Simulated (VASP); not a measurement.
Crystal: ZrS.

```xyz
2
Lattice="0.0000 2.4460 2.4460 2.4460 0.0000 2.4460 2.4460 2.4460 0.0000" Properties=species:S:1:pos:R:3 pbc="T T T"
Zr    0.0000    0.0000    0.0000
S     2.4460    2.4460    2.4460
```

Base run:

* Program: VASP 6.6.1
* Functional: LDA
* Potentials or basis: VASP PAW LDA potentials, release 64 (Zr_sv, S)
* Cutoff: 520 eV
* k mesh: 16 × 16 × 16
* Occupations: gaussian, width 0.15 eV
* Spin: collinear spin
* Starting moments: [0.8, 0.0] μB
* Fixed moment: 0.8 μB

Its results: pressure 33.5 GPa; site moments Zr +0.45; S +0.05 μB.

Question: The run is repeated on the same cell with these changes: fixed moment from 0.8 μB to 1 μB; moments at the start from [0.8, 0.0] to [1.0, 0.0]. What comes out?

Answer: Pressure 34.8 GPa; site moments Zr +0.56; S +0.07 μB.

Caveats: the cell stands under pressure; the total moment is fixed, so each spin has its own Fermi level and the state may be an excited one.

Time and hardware: of two timed runs behind this (LDA single point; inputs of 2 atoms), the shorter needed 96 s of wall time and the longer 1.8 min, on one MPI rank of Intel Xeon 6975P-C (Granite Rapids) or virtual AMD Turin. The hosts were shared with other jobs.
